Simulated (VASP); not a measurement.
# Mg2C3 (C2/m) in VASP: further runs

Mg2C3 is run at these levels: PBEsol; tasks: single point.

Program: VASP 6.6.1. These are calculated values, not measurements. Logs are shortened: lines on timing, memory, paths and dates and some standing lists are left out, and cuts for length are marked.

### 1 The cell of the first run

It takes space group C2/m (No. 12, monoclinic). Conventional cell: a = 4.758 Å, b = 4.610 Å, c = 4.935 Å, α = 90.00°, β = 103.75°, γ = 90.00°. Mg (site symmetry m) has 11 C at 2.22 to 3.42 Å and 9 Mg at 2.99 to 3.31 Å within 3.5 Å. Within 1.8 Å of C (site symmetry m) lie 1 C at 1.33 Å. Within 1.8 Å of C (site symmetry 2/m) lie 2 C at 1.33 Å.

### 2 Single point, PBEsol

File INCAR:

```
ALGO = Normal ; EDIFF = 1E-6
ENCUT = 840 ; GGA = PS
GGA_COMPAT = False ; ISIF = 2
ISMEAR = 0 ; LASPH = True
LCHARG = False ; LREAL = False
LWAVE = False ; NBANDS = 24
NELM = 120 ; PREC = Accurate
SIGMA = 0.02
```

File KPOINTS:

```
k-points
0
Gamma
  8 8 6
```

File POSCAR:

```
Mg2C3
1.0
    2.3791432833     -2.3049844652      0.0088890575
    2.3791432833      2.3049844652      0.0088890575
   -1.1907420534      0.0000000000      4.7893176583
Mg C
2 3
Direct
    0.8089239934      0.8089239934      0.2004965181
    0.1910760066      0.1910760066      0.7995034819
    0.2992112732      0.2992112732      0.2622948177
    0.7007887268      0.7007887268      0.7377051823
    0.5000000000      0.5000000000      0.5000000000
```

Potentials or basis: VASP PAW PBE potentials, release 64 (Mg_sv, C).

Run with:

```sh
$ cat potpaw_PBE.64/Mg_sv/POTCAR potpaw_PBE.64/C/POTCAR > POTCAR
$ mpirun -np 1 vasp_std > vasp.out
```

OUTCAR:

```text
EDIFF = 1E-6
   ENCUT = 840
   GGA = PS
   ISIF = 2
   ISMEAR = 0
   LASPH = True
   LREAL = False
   NELM = 120
   PREC = Accurate

 ion  position               nearest neighbor table
   1  0.809  0.809  0.200-
   2  0.191  0.191  0.800-
   3  0.299  0.299  0.262-   5 1.33
   4  0.701  0.701  0.738-   5 1.33
   5  0.500  0.500  0.500-   3 1.33   4 1.33

  LATTYP: Found a base centered monoclinic cell.
 ALAT       =     4.7583197782
 B/A-ratio  =     0.9688228504
 C/A-ratio  =     1.0371564634
 COS(beta)  =    -0.2376516296

  Lattice vectors:

 A1 = (   2.3791432833,  -2.3049844652,   0.0088890575)
 A2 = (   2.3791432833,   2.3049844652,   0.0088890575)
 A3 = (  -1.1907420534,   0.0000000000,   4.7893176583)

Analysis of symmetry for initial positions (statically):
=====================================================================
 Subroutine PRICEL returns:
 Original cell was already a primitive cell.

 Routine SETGRP: Setting up the symmetry group for a
 base centered monoclinic supercell.

 Subroutine GETGRP returns: Found  4 space group operations
 (whereof  4 operations were pure point group operations)
 out of a pool of  4 trial point group operations.

The static configuration has the point symmetry C_2h.

Analysis of symmetry for dynamics (positions and initial velocities):
=====================================================================
 Subroutine PRICEL returns:
 Original cell was already a primitive cell.

 Routine SETGRP: Setting up the symmetry group for a
 base centered monoclinic supercell.

 Subroutine GETGRP returns: Found  4 space group operations
 (whereof  4 operations were pure point group operations)
 out of a pool of  4 trial point group operations.

The dynamic configuration has the point symmetry C_2h.

 Subroutine INISYM returns: Found  4 space group operations
 (whereof  4 operations are pure point group operations),
 and found     1 'primitive' translations

----------------------------------------------------------------------------------------

                                     Primitive cell

  volume of cell :      52.5770

  direct lattice vectors                    reciprocal lattice vectors
     2.379143283 -2.304984465  0.008889058     0.209964643 -0.216921202  0.052202370
     2.379143283  2.304984465  0.008889058     0.209964643  0.216921202  0.052202370
    -1.190742053  0.000000000  4.789317658    -0.000779396  0.000000000  0.208604234

  length of vectors
     3.312605495  3.312605495  4.935122113     0.306374030  0.306374030  0.208605690

  position of ions in fractional coordinates (direct lattice)
     0.808923993  0.808923993  0.200496518
     0.191076007  0.191076007  0.799503482
     0.299211273  0.299211273  0.262294818
     0.700788727  0.700788727  0.737705182
     0.500000000  0.500000000  0.500000000

  ion indices of the primitive-cell ions
   primitive index   ion index
                 1           1
                 2           2
                 3           3
                 4           4
                 5           5

----------------------------------------------------------------------------------------

 KPOINTS: k-points

Automatic generation of k-mesh.
 Grid dimensions read from file:
 generate k-points for:    8    8    6

 Generating k-lattice:

  Cartesian coordinates                     Fractional coordinates (reciprocal lattice)
     0.026245580 -0.027115150  0.006525296     0.125000000  0.000000000 -0.000000000
     0.026245580  0.027115150  0.006525296     0.000000000  0.125000000 -0.000000000
    -0.000129899  0.000000000  0.034767372     0.000000000  0.000000000  0.166666667

  Length of vectors
     0.038296754  0.038296754  0.034767615

  Shift w.r.t. Gamma in fractional coordinates (k-lattice)
     0.000000000  0.000000000  0.000000000

 Subroutine IBZKPT returns following result:
 ===========================================

 Found    114 irreducible k-points:

 Following reciprocal coordinates:
            Coordinates               Weight
  0.000000  0.000000  0.000000      1.000000
  0.125000  0.000000  0.000000      4.000000
  0.250000  0.000000  0.000000      4.000000
  0.375000  0.000000  0.000000      4.000000
  0.500000  0.000000  0.000000      2.000000
  0.125000  0.125000  0.000000      2.000000
[... 16 lines left out ...]
  0.125000  0.000000  0.166667      4.000000
  0.250000  0.000000  0.166667      4.000000
 [... further k-points ...]
   k-points           NKPTS =    114   k-points in BZ     NKDIM =    114   number of bands    NBANDS=     24
   number of dos      NEDOS =    301   number of ions     NIONS =      5
   total plane-waves  NPLWV =  49152
   dimension x,y,z NGX =    32 NGY =   32 NGZ =   48
   dimension x,y,z NGXF=    64 NGYF=   64 NGZF=   96
   ions per type =               2   3
   NGX,Y,Z   is equivalent  to a cutoff of  16.06, 16.06, 16.17 a.u.
   NGXF,Y,Z  is equivalent  to a cutoff of  32.12, 32.12, 32.34 a.u.
 SYSTEM =  unknown system
   PREC   = accura    normal or accurate (medium, high low for compatibility)
   ISTART =      0    job   : 0-new  1-cont  2-samecut
   ICHARG =      2    charge: 1-file 2-atom 10-const
   ISPIN  =      1    spin polarized calculation?
   LNONCOLLINEAR =      F non collinear calculations
   LSORBIT =      F    spin-orbit coupling
   LASPH  =      T    aspherical Exc in radial PAW
   ENCUT  =  840.0 eV  61.74 Ry    7.86 a.u.   7.83  7.83 11.66*2*pi/ulx,y,z
   NELM   =    120;   NELMIN=  2; NELMDL= -5     # of ELM steps
   EDIFF  = 0.1E-05   stopping-criterion for ELM
   LREAL  =      F    real-space projection
   EDIFFG = 0.1E-04   stopping-criterion for IOM
   NSW    =      0    number of steps for IOM
   IBRION =     -1    ionic relax: 0-MD 1-quasi-New 2-CG
   NFREE  =      0    steps in history (QN), initial steepest desc. (CG)
   ISIF   =      2    stress and relaxation
   ISYM   =      2    0-nonsym 1-usesym 2-fastsym
   POTIM  = 0.5000    time-step for ionic-motion
   TEBEG  =    0.0;   TEEND  =   0.0 temperature during run
   PSTRESS=    0.0 pullay stress
   NELECT =      32.0000    total number of electrons
   NUPDOWN=      -1.0000    fix difference up-down
   EMIN   =  10.00;   EMAX   =-10.00  energy-range for DOS
   EFERMI =   0.00;   METHOD = LEGACY
   ISMEAR =     0;   SIGMA  =   0.02  broadening in eV -4-tet -1-fermi 0-gaus
   EFERMI_NEDOS =   21; number of points for ismear=-14 and -15
   IALGO  =     38    algorithm
   IMIX   =      4    mixing-type and parameters
     AMIX     =   0.40;   BMIX     =  1.00
     AMIX_MAG =   1.60;   BMIX_MAG =  1.00
  volume/ion in A,a.u.               =      10.52        70.96
  Fermi-wavevector in a.u.,A,eV,Ry     =   1.387372  2.621753 26.188517  1.924802
  Thomas-Fermi vector in A             =   2.511600
   LORBIT       =      0    0 simple, 1 ext, 2 COOP (PROOUT), +10 PAW based schemes
   GGA     = PS    functional components
   LHFCALC =     F    Hartree Fock is set to
   AEXX    =    0.0000 exact exchange contribution
   IVDW    =     0    specifies the selected vdW correction
   LEPSILON=     F    determine dielectric tensor
   LRPA    =     F    only Hartree local field effects (RPA)
 non-spin polarized calculation
 Gauss-broadening in eV      SIGMA  =   0.02
  energy-cutoff  :      840.00
  volume of cell :       52.58
 maximum number of plane-waves:      2932
   NGX = 15   NGY = 15   NGZ = 23

 number of electron      32.0000009 magnetization

 Free energy of the ion-electron system (eV)
  ---------------------------------------------------
  ext. energy  EPLUGINS =         0.00000000
  ---------------------------------------------------
  free energy    TOTEN  =       -31.33326742 eV

  energy without entropy =      -31.33326742  energy(sigma->0) =      -31.33326742

 E-fermi :   4.7179     XC(G=0): -10.9266

 val. band max:        4.5951247836   @ k =  -0.0000  -0.0000   0.5000
 cond. band min:       6.3008531857   @ k =   0.5000   0.5000   0.0000
 fundamental gap:      1.7057284021
 Fermi energy:         4.7179094548

 k-point     1 :       0.0000    0.0000    0.0000
  band No.  band energies     occupation
      1     -70.0448      2.00000
      2     -70.0396      2.00000
      3     -37.0399      2.00000
      4     -37.0068      2.00000
      5     -36.9973      2.00000
      6     -36.9815      2.00000
[... 16 lines left out ...]
     23      14.1466      0.00000
     24      15.2216      0.00000

 k-point     2 :       0.1250    0.0000    0.0000
  band No.  band energies     occupation
      1     -70.0446      2.00000
      2     -70.0397      2.00000
      3     -37.0391      2.00000
      4     -37.0082      2.00000
      5     -36.9973      2.00000
      6     -36.9832      2.00000
[... 16 lines left out ...]
     23      13.7975      0.00000
     24      15.2788      0.00000

 k-point     3 :       0.2500    0.0000    0.0000
  band No.  band energies     occupation
      1     -70.0439      2.00000
      2     -70.0400      2.00000
      3     -37.0372      2.00000
      4     -37.0114      2.00000
      5     -36.9976      2.00000
      6     -36.9875      2.00000
[... 16 lines left out ...]
     23      13.6661      0.00000
     24      15.3255      0.00000
[... 514 lines left out ...]
 k-point    23 :       0.1250    0.0000    0.1667
  band No.  band energies     occupation
      1     -70.0443      2.00000
      2     -70.0400      2.00000
      3     -37.0368      2.00000
      4     -37.0098      2.00000
      5     -36.9965      2.00000
      6     -36.9848      2.00000
[... 16 lines left out ...]
     23      13.7659      0.00000
     24      15.6863      0.00000

 k-point    24 :       0.2500    0.0000    0.1667
  band No.  band energies     occupation
      1     -70.0435      2.00000
      2     -70.0404      2.00000
      3     -37.0350      2.00000
      4     -37.0129      2.00000
      5     -36.9966      2.00000
      6     -36.9891      2.00000
[... 16 lines left out ...]
     23      14.3362      0.00000
     24      15.0952      0.00000

 [... further k-points ...]

------------------------ aborting loop because EDIFF is reached ----------------------------------------

  FORCE on cell =-STRESS in cart. coord.  units (eV):
  Direction    XX          YY          ZZ          XY          YZ          ZX
  --------------------------------------------------------------------------------------
  -------------------------------------------------------------------------------------
  Total        0.9773357      0.9569243      1.0091339      0.0000000      0.0000000      0.0285623
  in kB       29.7823445     29.1603484     30.7513288      0.0000000      0.0000000      0.8703778
  external PRESSURE =      29.8980072 kB  Pullay stress =       0.0000000 kB

 VOLUME and BASIS-vectors are now :
 -----------------------------------------------------------------------------
  energy-cutoff  :      840.00
  volume of cell :       52.58
      direct lattice vectors                 reciprocal lattice vectors
     2.379143283 -2.304984465  0.008889058     0.209964643 -0.216921202  0.052202370
     2.379143283  2.304984465  0.008889058     0.209964643  0.216921202  0.052202370
    -1.190742053  0.000000000  4.789317658    -0.000779396  0.000000000  0.208604234

 POSITION                                       TOTAL-FORCE (eV/Angst)
 -----------------------------------------------------------------------------------
      3.61035      0.00000      0.97462         0.005639      0.000000      0.005210
     -0.04281      0.00000      3.83247        -0.005639      0.000000     -0.005210
      1.11141      0.00000      1.26153        -0.019014      0.000000     -0.022534
      2.45614      0.00000      3.54556         0.019014      0.000000      0.022534
      1.78377      0.00000      2.40355         0.000000      0.000000      0.000000
 -----------------------------------------------------------------------------------
    total drift:                               -0.000000     -0.000000      0.000000

  FREE ENERGIE OF THE ION-ELECTRON SYSTEM (eV)
  ---------------------------------------------------
  free  energy   TOTEN  =       -31.3332674180 eV

  energy  without entropy=      -31.3332674180  energy(sigma->0) =      -31.33326742
```

Run time: 3.2 min. Hardware: 1 thread of Intel Xeon Platinum 8259CL at 2.50GHz (Skylake/Cascade Lake), shared host; peak memory 0.37 GiB.

What came out:

* Free energy: -31.3333 eV
* Pressure: 3.0 GPa
* Largest force: 0.029 eV/Å
* Band gap on the k mesh: 1.71 eV (least direct gap 2.46 eV)

Forces on the atoms (eV/Å):
```
Mg   0.006  0.000  0.005
Mg  -0.006  0.000 -0.005
C   -0.019  0.000 -0.023
C    0.019  0.000  0.023
C    0.000  0.000  0.000
```

Caveat: the PAW data sets were made with another functional, which shifts forces and pressure a little.

### 3 Single point, PBEsol (9.49 Å³/atom)

This run uses another cell than the first one, of 9.49 Å³/atom.

File INCAR:

```
PREC = Accurate
ENCUT = 840
EDIFF = 1E-6
ISMEAR = 0
SIGMA = 0.02
LREAL = False
LASPH = True
NELM = 120
ALGO = Normal
ISIF = 2
LWAVE = False
LCHARG = False
GGA = PS
NBANDS = 24
GGA_COMPAT = False
```

File KPOINTS:

```
Automatic mesh
0
Gamma
  8 8 6
```

File POSCAR:

```
Mg2C3
1.0
    2.3054470017     -2.2174935759      0.0303592979
    2.3054470017      2.2174935759      0.0303592979
   -1.1099998863      0.0000000000      4.6265585043
Mg C
2 3
Direct
    0.8083510202      0.8083510202      0.2038859633
    0.1916489798      0.1916489798      0.7961140367
    0.2945251118      0.2945251118      0.2604547412
    0.7054748882      0.7054748882      0.7395452588
    0.5000000000      0.5000000000      0.5000000000
```

Potentials or basis: VASP PAW PBE potentials, release 64 (Mg_sv, C).

Run with:

```sh
$ cat potpaw_PBE.64/Mg_sv/POTCAR potpaw_PBE.64/C/POTCAR > POTCAR
$ mpirun -np 1 vasp_std > vasp.out
```

It took 3.3 min on 1 thread of Intel Xeon Platinum 8259CL at 2.50GHz (Skylake/Cascade Lake), shared host; peak memory 0.34 GiB.

Results (log left out):

- Free energy: -30.9986 eV
- Pressure: 18.7 GPa
- Largest force: 0.028 eV/Å
- Band gap on the k mesh: 1.76 eV (least direct gap 2.74 eV)

Forces on the atoms (eV/Å):
```
Mg   0.009  0.000  0.003
Mg  -0.009  0.000 -0.003
C   -0.017  0.000 -0.022
C    0.017  0.000  0.022
C    0.000  0.000  0.000
```

Stress tensor (GPa, compression positive):
```
18.69  0.00  0.09
 0.00 18.64  0.00
 0.09  0.00 18.72
```

Levels at points of the mesh, in eV from the valence-band top:
| k point | band 12 | band 13 | band 14 | band 15 | band 16 | band 17 | band 18 | band 19 | band 20 | band 21 |
| --- | --- | --- | --- | --- | --- | --- | --- | --- | --- | --- |
| (0.00, 0.00, 0.00) | -4.20 | -3.34 | -2.83 | -1.61 | -0.80 | 3.89 | 4.01 | 4.68 | 8.07 | 8.73 |
| (0.50, 0.00, 0.00) | -5.22 | -4.96 | -3.36 | -3.12 | -0.21 | 2.85 | 5.09 | 7.28 | 7.80 | 8.78 |
| (0.50, 0.50, 0.00) | -6.23 | -5.63 | -3.79 | -2.44 | -1.26 | 1.76 | 2.53 | 3.50 | 5.84 | 10.92 |
| (0.00, 0.00, 0.50) | -4.16 | -3.78 | -3.53 | -0.99 | -0.04 | 3.18 | 3.35 | 5.45 | 6.05 | 8.96 |
| (0.50, 0.00, 0.50) | -6.71 | -4.16 | -3.06 | -1.22 | -0.30 | 2.44 | 3.85 | 6.60 | 7.67 | 8.27 |
| (0.50, 0.50, 0.50) | -6.43 | -5.30 | -4.00 | -3.21 | -2.25 | 2.27 | 4.36 | 5.92 | 7.81 | 8.46 |

Caveat: the cell stands under pressure; the PAW data sets were made with another functional, which shifts forces and pressure a little.
